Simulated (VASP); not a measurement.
# Pd (P6_3/mmc) in VASP: a series of runs, part 2 of 2

VASP 6.6.1. The steps go on from the part before.

### Step 3. Single point, PBE, collinear spin (15.89 Å³/atom)

This run uses another cell than the first one, of 15.89 Å³/atom.

INCAR reads:

```
SYSTEM = Pd
ALGO = Normal ; EDIFF = 1E-7
ENCUT = 520 ; GGA = PE
ISIF = 2 ; ISMEAR = 0
ISPIN = 2 ; LASPH = .True.
LCHARG = .False. ; LMAXMIX = 4
LORBIT = 11 ; LREAL = .False.
LWAVE = .False. ; MAGMOM = 0.41 0.41
NBANDS = 21 ; NELM = 150
PREC = Accurate ; SIGMA = 0.1
```

KPOINTS reads:

```
k-points
0
Gamma
  18 18 10
  0 0 0
```

POSCAR reads:

```
Pd
1.0
    2.8041770214      0.0000000000      0.0000000000
   -1.4020885107      2.4284885372      0.0000000000
    0.0000000000      0.0000000000      4.6666201251
Pd
2
Direct
    0.6666666667      0.3333333333      0.7500000000
    0.3333333333      0.6666666667      0.2500000000
```

Potentials or basis: VASP PAW PBE potentials, release 64 (Pd).

On the command line:

```
$ cat potpaw_PBE.64/Pd/POTCAR > POTCAR
$ mpirun -np 1 vasp_std > vasp.out
```

OUTCAR:

```text
SYSTEM = Pd
   EDIFF = 1E-7
   ENCUT = 520
   GGA = PE
   ISIF = 2
   ISMEAR = 0
   ISPIN = 2
   LASPH = .True.
   LORBIT = 11
   LREAL = .False.
   NELM = 150
   PREC = Accurate

 ion  position               nearest neighbor table
   1  0.667  0.333  0.750-   2 2.84   2 2.84   2 2.84   2 2.84   2 2.84   2 2.84
   2  0.333  0.667  0.250-   1 2.84   1 2.84   1 2.84   1 2.84   1 2.84   1 2.84

  LATTYP: Found a hexagonal cell.
 ALAT       =     2.8041770214
 C/A-ratio  =     1.6641674507

  Lattice vectors:

 A1 = (   2.8041770214,   0.0000000000,   0.0000000000)
 A2 = (  -1.4020885107,   2.4284885372,   0.0000000000)
 A3 = (   0.0000000000,   0.0000000000,   4.6666201251)

Analysis of symmetry for initial positions (statically):
=====================================================================
 Subroutine PRICEL returns:
 Original cell was already a primitive cell.

 Routine SETGRP: Setting up the symmetry group for a
 hexagonal supercell.

 Subroutine GETGRP returns: Found 24 space group operations
 (whereof 12 operations were pure point group operations)
 out of a pool of 24 trial point group operations.

The static configuration has the point symmetry D_3d.
 The point group associated with its full space group is D_6h.

Analysis of symmetry for dynamics (positions and initial velocities):
=====================================================================
 Subroutine PRICEL returns:
 Original cell was already a primitive cell.

 Routine SETGRP: Setting up the symmetry group for a
 hexagonal supercell.

 Subroutine GETGRP returns: Found 24 space group operations
 (whereof 12 operations were pure point group operations)
 out of a pool of 24 trial point group operations.

The dynamic configuration has the point symmetry D_3d.
 The point group associated with its full space group is D_6h.

Analysis of structural, dynamic, and magnetic symmetry:
=====================================================================
 Subroutine PRICEL returns:
 Original cell was already a primitive cell.

 Routine SETGRP: Setting up the symmetry group for a
 hexagonal supercell.

 Subroutine GETGRP returns: Found 24 space group operations
 (whereof 12 operations were pure point group operations)
 out of a pool of 24 trial point group operations.

The overall configuration has the point symmetry D_3d.
 The point group associated with its full space group is D_6h.

 Subroutine INISYM returns: Found 24 space group operations
 (whereof 12 operations are pure point group operations),
 and found     1 'primitive' translations

----------------------------------------------------------------------------------------

                                     Primitive cell

  volume of cell :      31.7793

  direct lattice vectors                    reciprocal lattice vectors
     2.804177021  0.000000000  0.000000000     0.356610867  0.205889380  0.000000000
    -1.402088511  2.428488537  0.000000000     0.000000000  0.411778761  0.000000000
     0.000000000  0.000000000  4.666620125     0.000000000  0.000000000  0.214287851

  length of vectors
     2.804177021  2.804177021  4.666620125     0.411778761  0.411778761  0.214287851

  position of ions in fractional coordinates (direct lattice)
     0.666666667  0.333333333  0.750000000
     0.333333333  0.666666667  0.250000000

  ion indices of the primitive-cell ions
   primitive index   ion index
                 1           1
[... 63 lines left out ...]
 SYSTEM =  Pd
   PREC   = accura    normal or accurate (medium, high low for compatibility)
   ISTART =      0    job   : 0-new  1-cont  2-samecut
   ICHARG =      2    charge: 1-file 2-atom 10-const
   ISPIN  =      2    spin polarized calculation?
   LNONCOLLINEAR =      F non collinear calculations
   LSORBIT =      F    spin-orbit coupling
   LASPH  =      T    aspherical Exc in radial PAW
   ENCUT  =  520.0 eV  38.22 Ry    6.18 a.u.   5.21  5.21  8.68*2*pi/ulx,y,z
   NELM   =    150;   NELMIN=  2; NELMDL= -5     # of ELM steps
   EDIFF  = 0.1E-06   stopping-criterion for ELM
   LREAL  =      F    real-space projection
   EDIFFG = 0.1E-05   stopping-criterion for IOM
   NSW    =      0    number of steps for IOM
   IBRION =     -1    ionic relax: 0-MD 1-quasi-New 2-CG
   NFREE  =      0    steps in history (QN), initial steepest desc. (CG)
   ISIF   =      2    stress and relaxation
   ISYM   =      2    0-nonsym 1-usesym 2-fastsym
   POTIM  = 0.5000    time-step for ionic-motion
   TEBEG  =    0.0;   TEEND  =   0.0 temperature during run
   PSTRESS=    0.0 pullay stress
   NELECT =      20.0000    total number of electrons
   NUPDOWN=      -1.0000    fix difference up-down
   EMIN   =  10.00;   EMAX   =-10.00  energy-range for DOS
   EFERMI =   0.00;   METHOD = LEGACY
   ISMEAR =     0;   SIGMA  =   0.10  broadening in eV -4-tet -1-fermi 0-gaus
   EFERMI_NEDOS =   21; number of points for ismear=-14 and -15
   IALGO  =     38    algorithm
   IMIX   =      4    mixing-type and parameters
     AMIX     =   0.40;   BMIX     =  1.00
     AMIX_MAG =   1.60;   BMIX_MAG =  1.00
  volume/ion in A,a.u.               =      15.89       107.23
  Fermi-wavevector in a.u.,A,eV,Ry     =   1.402933  2.651158 26.779263  1.968220
  Thomas-Fermi vector in A             =   2.525645
   LORBIT       =     11    0 simple, 1 ext, 2 COOP (PROOUT), +10 PAW based schemes
   GGA     = PE    functional components
   LHFCALC =     F    Hartree Fock is set to
   AEXX    =    0.0000 exact exchange contribution
   IVDW    =     0    specifies the selected vdW correction
   LEPSILON=     F    determine dielectric tensor
   LRPA    =     F    only Hartree local field effects (RPA)
 spin polarized calculation
 Gauss-broadening in eV      SIGMA  =   0.10
  energy-cutoff  :      520.00
  volume of cell :       31.78
 maximum number of plane-waves:       881
 NGX is ok and might be reduce to    24

 number of electron      20.0000009 magnetization       0.7485152

 Free energy of the ion-electron system (eV)
  ---------------------------------------------------
  ext. energy  EPLUGINS =         0.00000000
  ---------------------------------------------------
  free energy    TOTEN  =       -10.37409747 eV

  energy without entropy =      -10.35473491  energy(sigma->0) =      -10.36441619

 E-fermi :   8.6159     XC(G=0): -12.7222

 val. band max:        8.6154961916   @ k =   0.3333   0.2778   0.5000
 cond. band min:       8.6163488375   @ k =   0.2778   0.1111   0.5000
 fundamental gap:      0.0008526459
 Fermi energy:         8.6158751998

 spin component 1

 k-point     1 :       0.0000    0.0000    0.0000
  band No.  band energies     occupation
      1       1.9906      1.00000
      2       3.7316      1.00000
      3       5.8231      1.00000
      4       6.0189      1.00000
      5       6.0189      1.00000
      6       6.3281      1.00000
[... 565 lines left out ...]
     20      31.0646      0.00000
     21      34.2298      0.00000

 [... further k-points ...]

 spin component 2

 k-point     1 :       0.0000    0.0000    0.0000
  band No.  band energies     occupation
      1       2.0075      1.00000
      2       3.9237      1.00000
      3       6.1180      1.00000
      4       6.2952      1.00000
      5       6.2952      1.00000
      6       6.6124      1.00000
[... 565 lines left out ...]
     20      31.1259      0.00000
     21      34.2501      0.00000

 [... further k-points ...]
[... 5 lines left out ...]
  --------------------------------------------------------------------------------------
  -------------------------------------------------------------------------------------
  Total       -0.9420613     -0.9420613     -0.9285983      0.0000000      0.0000000      0.0000000
  in kB      -47.4947724    -47.4947724    -46.8160235      0.0000000      0.0000000      0.0000000
  external PRESSURE =     -47.2685228 kB  Pullay stress =       0.0000000 kB

 VOLUME and BASIS-vectors are now :
 -----------------------------------------------------------------------------
  energy-cutoff  :      520.00
  volume of cell :       31.78
      direct lattice vectors                 reciprocal lattice vectors
     2.804177021  0.000000000  0.000000000     0.356610867  0.205889380  0.000000000
    -1.402088511  2.428488537  0.000000000     0.000000000  0.411778761  0.000000000
     0.000000000  0.000000000  4.666620125     0.000000000  0.000000000  0.214287851

 POSITION                                       TOTAL-FORCE (eV/Angst)
 -----------------------------------------------------------------------------------
      1.40209      0.80950      3.49997         0.000000     -0.000000      0.000000
     -0.00000      1.61899      1.16666        -0.000000      0.000000      0.000000
 -----------------------------------------------------------------------------------
    total drift:                               -0.000000      0.000000     -0.000000

  FREE ENERGIE OF THE ION-ELECTRON SYSTEM (eV)
  ---------------------------------------------------
  free  energy   TOTEN  =       -10.3740974749 eV

  energy  without entropy=      -10.3547349124  energy(sigma->0) =      -10.36441619

 total charge

# of ion       s       p       d       tot
------------------------------------------
    1        0.451   0.403   8.446   9.300
    2        0.451   0.403   8.446   9.300
--------------------------------------------------
tot          0.901   0.806  16.892  18.600

 magnetization (x)

# of ion       s       p       d       tot
------------------------------------------
    1       -0.002  -0.009   0.388   0.377
    2       -0.002  -0.009   0.388   0.377
--------------------------------------------------
tot         -0.005  -0.017   0.776   0.754
```

stdout:

```text
POSCAR found type information on POSCAR Pd
 POSCAR found :  1 types and       2 ions
 scaLAPACK will be used
 LDA part: xc-table for (Slater+PW92), standard interpolation
 POSCAR, INCAR and KPOINTS ok, starting setup
 FFT: planning ... GRIDC
 FFT: planning ... GRID_SOFT
 FFT: planning ... GRID
 WAVECAR not read
 entering main loop
```

Wall time 88 s (1 thread of Intel Xeon 6975P-C (Granite Rapids), shared host); peak memory 0.32 GiB.

What came out:

| Quantity | Value |
| --- | --- |
| Free energy | -10.3741 eV |
| Pressure | -4.7 GPa |
| Net moment | 0.75 μB per cell |
| Site moments | Pd +0.38 μB |
| Valence electrons inside the program's atomic spheres | Pd 9.30 |

Caveat: the cell stands under tension.
